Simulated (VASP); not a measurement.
# HfZrTe2Se2 in VASP: single point with PBE+D3(BJ)

Aim: the single point of HfZrTe2Se2 with PBE+D3(BJ).

Everything below comes from runs of VASP 6.6.1. Logs are shortened: lines on timing, memory, paths and dates and some standing lists are left out, and cuts for length are marked.

### Step 1. The cell of the first run

The cell holds a slab with vacuum, 6 atoms: a = 3.810 Å, b = 3.810 Å, c = 24.397 Å, α = 90.00°, β = 90.00°, γ = 120.00°.

### Step 2. Single point, PBE+D3(BJ) (layers slid over each other, then relaxed in part)

The input, INCAR:

```
SYSTEM = HfZrTe2Se2
ALGO = Normal ; DIPOL = 0.5 0.5 0.387
EDIFF = 1E-6 ; ENCUT = 400
GGA = PE ; GGA_COMPAT = .FALSE.
IDIPOL = 3 ; ISIF = 2
ISMEAR = 0 ; IVDW = 12
LASPH = .TRUE. ; LCHARG = .TRUE.
LDIPOL = .TRUE. ; LELF = .TRUE.
LREAL = .FALSE. ; LVACPOTAV = .TRUE.
LVHAR = .TRUE. ; LWAVE = .FALSE.
NBANDS = 32 ; NELM = 120
NELMDL = -8 ; PREC = Accurate
SIGMA = 0.05
```

The input, KPOINTS:

```
k-points
0
G
  9 9 1
  0 0 0
```

The input, POSCAR:

```
HfZrTe2Se2
1.0
    3.8100757173      0.0000000000      0.0000000000
   -1.9050378586      3.2996223615      0.0000000000
    0.0000000000      0.0000000000     24.3967315845
Zr Se Hf Te
1 2 1 2
Direct
    0.0000000000      0.0000000000      0.2486969825
    0.3333333333      0.6666666667      0.3129074036
    0.6666666667      0.3333333333      0.1844509370
    0.0000000000      0.3333333333      0.5253238071
    0.3333333333      1.0000000000      0.6021885894
    0.3333333333      1.0000000000      0.4489715671
```

Potentials or basis: VASP PAW PBE potentials, release 64 (Zr_sv, Se, Hf_pv, Te).

Run with:

```bash
$ cat potpaw_PBE.64/Zr_sv/POTCAR potpaw_PBE.64/Se/POTCAR potpaw_PBE.64/Hf_pv/POTCAR potpaw_PBE.64/Te/POTCAR > POTCAR
$ mpirun -np 1 vasp_std > vasp.out
```

OUTCAR:

```text
SYSTEM = HfZrTe2Se2
   EDIFF = 1E-6
   ENCUT = 400
   GGA = PE
   ISIF = 2
   ISMEAR = 0
   IVDW = 12
   LASPH = .TRUE.
   LREAL = .FALSE.
   NELM = 120
   NELMDL = -8
   PREC = Accurate
 IVDW          = 12

 ion  position               nearest neighbor table
   1  0.000  0.000  0.249-   2 2.70   2 2.70   2 2.70   3 2.70   3 2.70   3 2.70
   2  0.333  0.667  0.313-   1 2.70   1 2.70   1 2.70
   3  0.667  0.333  0.184-   1 2.70   1 2.70   1 2.70
   4  0.000  0.333  0.525-   6 2.88   6 2.88   6 2.88   5 2.89   5 2.89   5 2.89
   5  0.333  0.000  0.602-   4 2.89   4 2.89   4 2.89
   6  0.333  0.000  0.449-   4 2.88   4 2.88   4 2.88

  LATTYP: Found a hexagonal cell.
 ALAT       =     3.8100757173
 C/A-ratio  =     6.4032143702

  Lattice vectors:

 A1 = (   3.8100757173,   0.0000000000,   0.0000000000)
 A2 = (  -1.9050378586,   3.2996223615,   0.0000000000)
 A3 = (   0.0000000000,   0.0000000000,  24.3967315845)

Analysis of symmetry for initial positions (statically):
=====================================================================
 Subroutine PRICEL returns:
 Original cell was already a primitive cell.

 Routine SETGRP: Setting up the symmetry group for a
 hexagonal supercell.

 Subroutine GETGRP returns: Found  1 space group operations
 (whereof  1 operations were pure point group operations)
 out of a pool of 24 trial point group operations.

The static configuration has the point symmetry C_1 .

Analysis of symmetry for dynamics (positions and initial velocities):
=====================================================================
 Subroutine PRICEL returns:
 Original cell was already a primitive cell.

 Routine SETGRP: Setting up the symmetry group for a
 hexagonal supercell.

 Subroutine GETGRP returns: Found  1 space group operations
 (whereof  1 operations were pure point group operations)
 out of a pool of 24 trial point group operations.

The dynamic configuration has the point symmetry C_1 .

 Subroutine INISYM returns: Found  1 space group operations
 (whereof  1 operations are pure point group operations),
 and found     1 'primitive' translations

----------------------------------------------------------------------------------------

                                     Primitive cell

  volume of cell :     306.7111

  direct lattice vectors                    reciprocal lattice vectors
     3.810075717  0.000000000  0.000000000     0.262461976  0.151532492  0.000000000
    -1.905037859  3.299622361  0.000000000     0.000000000  0.303064985  0.000000000
     0.000000000  0.000000000 24.396731584     0.000000000  0.000000000  0.040989097
[... 103 lines left out ...]
   NELECT =      46.0000    total number of electrons
   NUPDOWN=      -1.0000    fix difference up-down
   EMIN   =  10.00;   EMAX   =-10.00  energy-range for DOS
   EFERMI =   0.00;   METHOD = LEGACY
   ISMEAR =     0;   SIGMA  =   0.05  broadening in eV -4-tet -1-fermi 0-gaus
   EFERMI_NEDOS =   21; number of points for ismear=-14 and -15
   IALGO  =     38    algorithm
   IMIX   =      4    mixing-type and parameters
     AMIX     =   0.40;   BMIX     =  1.00
     AMIX_MAG =   1.60;   BMIX_MAG =  1.00
  volume/ion in A,a.u.               =      51.12       344.96
  Fermi-wavevector in a.u.,A,eV,Ry     =   0.869796  1.643677 10.293430  0.756546
  Thomas-Fermi vector in A             =   1.988670
   LORBIT       =      0    0 simple, 1 ext, 2 COOP (PROOUT), +10 PAW based schemes
   GGA     = PE    functional components
   LHFCALC =     F    Hartree Fock is set to
   AEXX    =    0.0000 exact exchange contribution
   IVDW    =    12    specifies the selected vdW correction
   LEPSILON=     F    determine dielectric tensor
   LRPA    =     F    only Hartree local field effects (RPA)
 non-spin polarized calculation
 Gauss-broadening in eV      SIGMA  =   0.05
  energy-cutoff  :      400.00
  volume of cell :      306.71
 maximum number of plane-waves:      5600
 NGX is ok and might be reduce to    28
   NGX = 13   NGY = 13   NGZ = 79

 dipolmoment           0.000000      0.000000      0.002348 electrons x Angstroem

 number of electron      46.0000001 magnetization

 dipolmoment           0.000000      0.000000     -0.008206 electrons x Angstroem

 Free energy of the ion-electron system (eV)
  ---------------------------------------------------
  ext. energy  EPLUGINS =         0.00000000
  ---------------------------------------------------
  free energy    TOTEN  =       -37.78707762 eV

  energy without entropy =      -37.78586665  energy(sigma->0) =      -37.78647214

 E-fermi :   0.2500     XC(G=0):  -5.6119

 val. band max:        0.2223167553   @ k =   0.0000   0.0000   0.0000
 cond. band min:       0.2995819996   @ k =  -0.4444   0.4444   0.0000
 fundamental gap:      0.0772652443
 Fermi energy:         0.2500049876

 k-point     1 :       0.0000    0.0000    0.0000
  band No.  band energies     occupation
      1     -49.5146      2.00000
      2     -30.7658      2.00000
      3     -30.7604      2.00000
      4     -30.6945      2.00000
      5     -27.5536      2.00000
      6     -27.4497      2.00000
[... 829 lines left out ...]
     31       4.1413      0.00000
     32       4.7694      0.00000

 [... further k-points ...]

------------------------ aborting loop because EDIFF is reached ----------------------------------------

 Edisp (eV)   -2.05996

 E8    (eV) :    -0.9880

  FORCE on cell =-STRESS in cart. coord.  units (eV):
  Direction    XX          YY          ZZ          XY          YZ          ZX
  --------------------------------------------------------------------------------------
  -------------------------------------------------------------------------------------
  Total      -0.29913    -0.26395    -0.10495    -0.04411     0.24994    -0.09599
  in kB      -1.56259    -1.37880    -0.54822    -0.23043     1.30562    -0.50144
  external pressure =       -1.16 kB  Pullay stress =        0.00 kB

 VOLUME and BASIS-vectors are now :
 -----------------------------------------------------------------------------
  energy-cutoff  :      400.00
  volume of cell :      306.71
      direct lattice vectors                 reciprocal lattice vectors
     3.810075717  0.000000000  0.000000000     0.262461976  0.151532492  0.000000000
    -1.905037859  3.299622361  0.000000000     0.000000000  0.303064985  0.000000000
     0.000000000  0.000000000 24.396731584     0.000000000  0.000000000  0.040989097

 POSITION                                       TOTAL-FORCE (eV/Angst)
 -----------------------------------------------------------------------------------
      0.00000      0.00000      6.06739         0.003743     -0.005385     -0.001564
     -0.00000      2.19975      7.63392         0.017807     -0.042124      0.019316
      1.90504      1.09987      4.50000         0.005240     -0.015352     -0.017119
     -0.63501      1.09987     12.81618        -0.010269      0.011415     -0.001713
      1.27003      0.00000     14.69143         0.009120     -0.009887     -0.018498
      1.27003      0.00000     10.95344        -0.025640      0.061333      0.019577
 -----------------------------------------------------------------------------------
    total drift:                               -0.000085     -0.000204      0.000107

  FREE ENERGIE OF THE ION-ELECTRON SYSTEM (eV)
  ---------------------------------------------------
  free  energy   TOTEN  =       -39.8470367828 eV

  energy  without entropy=      -39.8458258181  energy(sigma->0) =      -39.84643130

 vacuum level on the upper side and lower side of the slab         5.461         5.580
```

stdout:

```text
POSCAR found type information on POSCAR ZrSeHfTe
 POSCAR found :  4 types and       6 ions
 scaLAPACK will be used
 LDA part: xc-table for (Slater+PW92), standard interpolation
 POSCAR, INCAR and KPOINTS ok, starting setup
 FFT: planning ... GRIDC
 FFT: planning ... GRID_SOFT
 FFT: planning ... GRID
 WAVECAR not read
 entering main loop
 -----------------------------------------------------------------------------
|                                                                             |
|           W    W    AA    RRRRR   N    N  II  N    N   GGGG   !!!           |
|           W    W   A  A   R    R  NN   N  II  NN   N  G    G  !!!           |
|           W    W  A    A  R    R  N N  N  II  N N  N  G       !!!           |
|           W WW W  AAAAAA  RRRRR   N  N N  II  N  N N  G  GGG   !            |
|           WW  WW  A    A  R   R   N   NN  II  N   NN  G    G                |
|           W    W  A    A  R    R  N    N  II  N    N   GGGG   !!!           |
|                                                                             |
|     Did not find any points to average over, which means that no vacuum     |
|     field-free region was found. Please increase the size of  your cell     |
|     in the dimension of the dipole correction to obtain accurate            |
|     workfunction values.                                                    |
|                                                                             |
 -----------------------------------------------------------------------------
```

It took 18 min on 1 thread of Intel Xeon 8259CL, shared host; peak memory 0.57 GiB.

Results:

| Quantity | Value |
| --- | --- |
| Free energy | -39.8470 eV |
| Largest force | 0.069 eV/Å |
| Band gap on the k mesh | 0.08 eV (least direct gap 0.50 eV) |
| Dispersion energy per atom | -0.343 eV |

Forces on the atoms (eV/Å):
```
Zr   0.004 -0.005 -0.002
Se   0.018 -0.042  0.019
Se   0.005 -0.015 -0.017
Hf  -0.010  0.011 -0.002
Te   0.009 -0.010 -0.018
Te  -0.026  0.061  0.020
```

Levels at points of the mesh, in eV from the valence-band top:
| k point | band 20 | band 21 | band 22 | band 23 | band 24 | band 25 | band 26 | band 27 |
| --- | --- | --- | --- | --- | --- | --- | --- | --- |
| (0.00, 0.00, 0.00) | -0.35 | -0.35 | 0.00 | 0.00 | 0.82 | 0.82 | 1.17 | 1.61 |

Caveat: the cell differs from its parent crystal (layers slid over each other, then relaxed in part); semilocal functionals underestimate gaps, and a narrow one can read as zero; spin-orbit coupling is left out, which moves the levels of the heavy elements.
